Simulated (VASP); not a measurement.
# Zr2GeCl4 (R3m) in VASP: single point with PBE

Aim: the single point of Zr2GeCl4 with PBE.

Program: VASP 6.6.1. These are calculated values, not measurements. Logs are shortened: lines on timing, memory, paths and dates and some standing lists are left out, and cuts for length are marked.

## (1) The cell of the first run

Symmetry: R3m, No. 160, trigonal system. Conventional cell: a = 5.782 Å, b = 5.782 Å, c = 17.956 Å, α = 90.00°, β = 90.00°, γ = 120.00°. Zr (site symmetry 3m) has 3 Cl at 2.47 Å within 3.3 Å. Within 3.4 Å of Zr (site symmetry 3m) lie 1 Ge at 2.57 Å and 7 Cl at 2.59 to 2.89 Å. Within 3.5 Å of Ge (site symmetry 3m) lie 4 Zr at 2.57 to 3.45 Å and 3 Cl at 3.44 Å. Cl (site symmetry 3m) has 1 Zr at 2.59 Å and 3 Ge at 3.44 Å within 3.5 Å. Cl (site symmetry m) has 3 Zr at 2.47 to 2.89 Å and 4 Cl at 2.87 to 2.91 Å within 3.3 Å.

The cell was generated, and may not be a known phase.

## (2) Single point, PBE

Input file INCAR:

```
SYSTEM = Zr2GeCl4
ALGO = Normal
EDIFF = 1E-6
ENCUT = 500
GGA = PE
GGA_COMPAT = .FALSE.
ISIF = 2
ISMEAR = 0
LASPH = .TRUE.
LCHARG = .TRUE.
LELF = .TRUE.
LREAL = .FALSE.
LVHAR = .TRUE.
LWAVE = .FALSE.
NBANDS = 42
NELM = 120
PREC = Accurate
SIGMA = 0.15
```

Input file KPOINTS:

```
k-points
0
G
  2 2 2
  0 0 0
```

Input file POSCAR:

```
Zr2GeCl4
1.0
    2.8912211719      1.6692473197      5.9854020767
   -2.8912211719      1.6692473197      5.9854020767
    0.0000000000     -3.3384946459      5.9854020749
Zr Ge Cl
2 1 4
Direct
    0.1916981559      0.1916981559      0.1916981559
    0.6195247256      0.6195247256      0.6195247256
    0.4762775187      0.4762775187      0.4762775187
    0.7637108474      0.7637108474      0.7637108474
    0.1245256382      0.6281101261      0.1245256382
    0.1245256382      0.1245256382      0.6281101261
    0.6281101261      0.1245256382      0.1245256382
```

Potentials or basis: VASP PAW PBE potentials, release 64 (Zr_sv, Ge_d, Cl).

Started as:

```
$ cat potpaw_PBE.64/Zr_sv/POTCAR potpaw_PBE.64/Ge_d/POTCAR potpaw_PBE.64/Cl/POTCAR > POTCAR
$ mpirun -np 1 vasp_std > vasp.out
```

OUTCAR:

```text
SYSTEM = Zr2GeCl4
   EDIFF = 1E-6
   ENCUT = 500
   GGA = PE
   ISIF = 2
   ISMEAR = 0
   LASPH = .TRUE.
   LREAL = .FALSE.
   NELM = 120
   PREC = Accurate

 ion  position               nearest neighbor table
   1  0.192  0.192  0.192-   6 2.47   5 2.47   7 2.47   2 3.74   2 3.74   2 3.74
   2  0.620  0.620  0.620-   3 2.57   4 2.59   5 2.89   7 2.89   5 2.89   7 2.89   6 2.89   6 2.89
                             1 3.74   1 3.74   1 3.74
   3  0.476  0.476  0.476-   2 2.57
   4  0.764  0.764  0.764-   2 2.59
   5  0.125  0.628  0.125-   1 2.47   2 2.89   2 2.89
   6  0.125  0.125  0.628-   1 2.47   2 2.89   2 2.89
   7  0.628  0.125  0.125-   1 2.47   2 2.89   2 2.89

  LATTYP: Found a trigonal (rhomboedric) cell.
 ALAT       =     6.8535089187
 COS(alpha) =     0.6440683056

  Lattice vectors:

 A1 = (   2.8912211719,   1.6692473197,   5.9854020767)
 A2 = (  -2.8912211719,   1.6692473197,   5.9854020767)
 A3 = (   0.0000000000,  -3.3384946459,   5.9854020749)

Analysis of symmetry for initial positions (statically):
=====================================================================
 Subroutine PRICEL returns:
 Original cell was already a primitive cell.

 Routine SETGRP: Setting up the symmetry group for a
 trigonal (rhombohedral) supercell.

 Subroutine GETGRP returns: Found  6 space group operations
 (whereof  6 operations were pure point group operations)
 out of a pool of 12 trial point group operations.

The static configuration has the point symmetry C_3v.

Analysis of symmetry for dynamics (positions and initial velocities):
=====================================================================
 Subroutine PRICEL returns:
 Original cell was already a primitive cell.

 Routine SETGRP: Setting up the symmetry group for a
 trigonal (rhombohedral) supercell.

 Subroutine GETGRP returns: Found  6 space group operations
 (whereof  6 operations were pure point group operations)
 out of a pool of 12 trial point group operations.

The dynamic configuration has the point symmetry C_3v.

 Subroutine INISYM returns: Found  6 space group operations
 (whereof  6 operations are pure point group operations),
 and found     1 'primitive' translations

----------------------------------------------------------------------------------------

                                     Primitive cell

  volume of cell :     173.3192

  direct lattice vectors                    reciprocal lattice vectors
     2.891221172  1.669247320  5.985402077     0.172937306  0.099845400  0.055691051
    -2.891221172  1.669247320  5.985402077    -0.172937306  0.099845400  0.055691051
     0.000000000 -3.338494646  5.985402075     0.000000000 -0.199690800  0.055691051

  length of vectors
     6.853508919  6.853508919  6.853508919     0.207311140  0.207311140  0.207311140

  position of ions in fractional coordinates (direct lattice)
     0.191698156  0.191698156  0.191698156
     0.619524726  0.619524726  0.619524726
     0.476277519  0.476277519  0.476277519
     0.763710847  0.763710847  0.763710847
     0.124525638  0.628110126  0.124525638
     0.124525638  0.124525638  0.628110126
     0.628110126  0.124525638  0.124525638

  ion indices of the primitive-cell ions
   primitive index   ion index
                 1           1
                 2           2
                 3           3
                 4           4
                 5           5
                 6           6
                 7           7

----------------------------------------------------------------------------------------

 KPOINTS: k-points

Automatic generation of k-mesh.
 Grid dimensions read from file:
 generate k-points for:    2    2    2

 Generating k-lattice:

  Cartesian coordinates                     Fractional coordinates (reciprocal lattice)
     0.086468653  0.049922700  0.027845526     0.500000000  0.000000000  0.000000000
    -0.086468653  0.049922700  0.027845526     0.000000000  0.500000000  0.000000000
     0.000000000 -0.099845400  0.027845526     0.000000000  0.000000000  0.500000000

  Length of vectors
     0.103655570  0.103655570  0.103655570

  Shift w.r.t. Gamma in fractional coordinates (k-lattice)
     0.000000000  0.000000000  0.000000000

 Subroutine IBZKPT returns following result:
 ===========================================

 Found      4 irreducible k-points:

 Following reciprocal coordinates:
            Coordinates               Weight
  0.000000  0.000000  0.000000      1.000000
  0.500000  0.000000  0.000000      3.000000
  0.500000  0.500000  0.000000      3.000000
  0.500000  0.500000  0.500000      1.000000
   k-points           NKPTS =      4   k-points in BZ     NKDIM =      4   number of bands    NBANDS=     42
   number of dos      NEDOS =    301   number of ions     NIONS =      7
   total plane-waves  NPLWV = 125000
   dimension x,y,z NGX =    50 NGY =   50 NGZ =   50
   dimension x,y,z NGXF=   100 NGYF=  100 NGZF=  100
   ions per type =               2   1   4
   NGX,Y,Z   is equivalent  to a cutoff of  12.13, 12.13, 12.13 a.u.
   NGXF,Y,Z  is equivalent  to a cutoff of  24.26, 24.26, 24.26 a.u.
 SYSTEM =  Zr2GeCl4
   PREC   = accura    normal or accurate (medium, high low for compatibility)
   ISTART =      0    job   : 0-new  1-cont  2-samecut
   ICHARG =      2    charge: 1-file 2-atom 10-const
   ISPIN  =      1    spin polarized calculation?
   LNONCOLLINEAR =      F non collinear calculations
   LSORBIT =      F    spin-orbit coupling
   LASPH  =      T    aspherical Exc in radial PAW
   ENCUT  =  500.0 eV  36.75 Ry    6.06 a.u.  12.50 12.50 12.50*2*pi/ulx,y,z
   NELM   =    120;   NELMIN=  2; NELMDL= -5     # of ELM steps
   EDIFF  = 0.1E-05   stopping-criterion for ELM
   LREAL  =      F    real-space projection
   EDIFFG = 0.1E-04   stopping-criterion for IOM
   NSW    =      0    number of steps for IOM
   IBRION =     -1    ionic relax: 0-MD 1-quasi-New 2-CG
   NFREE  =      0    steps in history (QN), initial steepest desc. (CG)
   ISIF   =      2    stress and relaxation
   ISYM   =      2    0-nonsym 1-usesym 2-fastsym
   POTIM  = 0.5000    time-step for ionic-motion
   TEBEG  =    0.0;   TEEND  =   0.0 temperature during run
   PSTRESS=    0.0 pullay stress
   NELECT =      66.0000    total number of electrons
   NUPDOWN=      -1.0000    fix difference up-down
   EMIN   =  10.00;   EMAX   =-10.00  energy-range for DOS
   EFERMI =   0.00;   METHOD = LEGACY
   ISMEAR =     0;   SIGMA  =   0.15  broadening in eV -4-tet -1-fermi 0-gaus
   EFERMI_NEDOS =   21; number of points for ismear=-14 and -15
   IALGO  =     38    algorithm
   IMIX   =      4    mixing-type and parameters
     AMIX     =   0.40;   BMIX     =  1.00
     AMIX_MAG =   1.60;   BMIX_MAG =  1.00
  volume/ion in A,a.u.               =      24.76       167.09
  Fermi-wavevector in a.u.,A,eV,Ry     =   1.186608  2.242364 19.157528  1.408039
  Thomas-Fermi vector in A             =   2.322777
   LORBIT       =      0    0 simple, 1 ext, 2 COOP (PROOUT), +10 PAW based schemes
   GGA     = PE    functional components
   LHFCALC =     F    Hartree Fock is set to
   AEXX    =    0.0000 exact exchange contribution
   IVDW    =     0    specifies the selected vdW correction
   LEPSILON=     F    determine dielectric tensor
   LRPA    =     F    only Hartree local field effects (RPA)
 non-spin polarized calculation
 Gauss-broadening in eV      SIGMA  =   0.15
  energy-cutoff  :      500.00
  volume of cell :      173.32
 maximum number of plane-waves:      4407
 NGX is ok and might be reduce to    50

 number of electron      66.0000001 magnetization

 Free energy of the ion-electron system (eV)
  ---------------------------------------------------
  ext. energy  EPLUGINS =         0.00000000
  ---------------------------------------------------
  free energy    TOTEN  =       -33.04938217 eV

  energy without entropy =      -33.01045940  energy(sigma->0) =      -33.02992079

 E-fermi :   5.1617     XC(G=0):  -9.2916

 val. band max:        5.0304898092   @ k =   0.5000   0.5000   0.0000
 cond. band min:       5.2855655346   @ k =   0.0000   0.0000   0.0000
 fundamental gap:      0.2550757253
 Fermi energy:         5.1617464184

 k-point     1 :       0.0000    0.0000    0.0000
  band No.  band energies     occupation
      1     -45.5020      2.00000
      2     -45.4205      2.00000
      3     -23.7211      2.00000
      4     -23.5496      2.00000
      5     -23.5496      2.00000
      6     -23.4211      2.00000
[... 34 lines left out ...]
     41       6.4609      0.00000
     42       7.0845      0.00000

 k-point     2 :       0.5000    0.0000    0.0000
  band No.  band energies     occupation
      1     -45.5018      2.00000
      2     -45.4207      2.00000
      3     -23.7292      2.00000
      4     -23.5566      2.00000
      5     -23.5429      2.00000
      6     -23.4273      2.00000
[... 34 lines left out ...]
     41       7.4866      0.00000
     42       8.1846      0.00000

 k-point     3 :       0.5000    0.5000    0.0000
  band No.  band energies     occupation
      1     -45.5018      2.00000
      2     -45.4207      2.00000
      3     -23.7295      2.00000
      4     -23.5567      2.00000
      5     -23.5428      2.00000
      6     -23.4275      2.00000
[... 34 lines left out ...]
     41       7.4981      0.00000
     42       8.2867      0.00000

 k-point     4 :       0.5000    0.5000    0.5000
  band No.  band energies     occupation
      1     -45.5020      2.00000
      2     -45.4205      2.00000
      3     -23.7213      2.00000
      4     -23.5495      2.00000
      5     -23.5495      2.00000
      6     -23.4212      2.00000
[... 34 lines left out ...]
     41       6.8323      0.00000
     42       7.7716      0.00000

------------------------ aborting loop because EDIFF is reached ----------------------------------------

  FORCE on cell =-STRESS in cart. coord.  units (eV):
  Direction    XX          YY          ZZ          XY          YZ          ZX
  --------------------------------------------------------------------------------------
  -------------------------------------------------------------------------------------
  Total       -0.1661939     -0.1661939      0.4458421      0.0000000     -0.0000000      0.0000000
  in kB       -1.5363104     -1.5363104      4.1214032      0.0000000     -0.0000000      0.0000000
  external PRESSURE =       0.3495941 kB  Pullay stress =       0.0000000 kB

 VOLUME and BASIS-vectors are now :
 -----------------------------------------------------------------------------
  energy-cutoff  :      500.00
  volume of cell :      173.32
      direct lattice vectors                 reciprocal lattice vectors
     2.891221172  1.669247320  5.985402077     0.172937306  0.099845400  0.055691051
    -2.891221172  1.669247320  5.985402077    -0.172937306  0.099845400  0.055691051
     0.000000000 -3.338494646  5.985402075     0.000000000 -0.199690800  0.055691051

 POSITION                                       TOTAL-FORCE (eV/Angst)
 -----------------------------------------------------------------------------------
      0.00000     -0.00000      3.44217         0.000000     -0.000000      0.011739
      0.00000     -0.00000     11.12431         0.000000     -0.000000      0.029974
      0.00000     -0.00000      8.55214         0.000000     -0.000000      0.024126
      0.00000     -0.00000     13.71335         0.000000      0.000000     -0.055361
     -1.45597      0.84061      5.25016         0.000147     -0.000085     -0.003493
      0.00000     -1.68121      5.25016         0.000000      0.000169     -0.003493
      1.45597      0.84061      5.25016        -0.000147     -0.000085     -0.003493
 -----------------------------------------------------------------------------------
    total drift:                                0.000000     -0.000000      0.000602

  FREE ENERGIE OF THE ION-ELECTRON SYSTEM (eV)
  ---------------------------------------------------
  free  energy   TOTEN  =       -33.0493821728 eV

  energy  without entropy=      -33.0104594047  energy(sigma->0) =      -33.02992079
```

It took 82 s on 1 thread of Intel Xeon (Emerald Rapids), shared host; peak memory 0.35 GiB.

Results:

```yaml
Free_energy: -33.0494 eV
Pressure: 0.0 GPa
Largest_force: 0.055 eV/Å
Band_gap_on_the_k_mesh: 0.26 eV (least direct gap 0.38 eV)
```

Forces in eV/Å, atoms in the order of the input:
```
Zr   0.000  0.000  0.012
Zr   0.000  0.000  0.030
Ge   0.000  0.000  0.024
Cl   0.000  0.000 -0.055
Cl   0.000  0.000 -0.003
Cl   0.000  0.000 -0.003
Cl   0.000  0.000 -0.003
```

Levels at points of the mesh, in eV from the valence-band top:
| k point | band 30 | band 31 | band 32 | band 33 | band 34 | band 35 | band 36 | band 37 |
| --- | --- | --- | --- | --- | --- | --- | --- | --- |
| (0.00, 0.00, 0.00) | -2.11 | -0.90 | -0.90 | -0.12 | 0.26 | 0.26 | 0.37 | 0.86 |
| (0.50, 0.00, 0.00) | -2.27 | -0.89 | -0.64 | -0.09 | 0.39 | 0.72 | 0.92 | 1.01 |
| (0.50, 0.50, 0.00) | -2.33 | -1.04 | -1.02 | 0.00 | 0.42 | 0.96 | 1.07 | 1.09 |
| (0.50, 0.50, 0.50) | -2.02 | -1.31 | -1.31 | -0.59 | 0.30 | 0.30 | 0.50 | 0.83 |

Caveat: the k points lie up to 0.65 Å⁻¹ apart. A k mesh can miss the band edges.
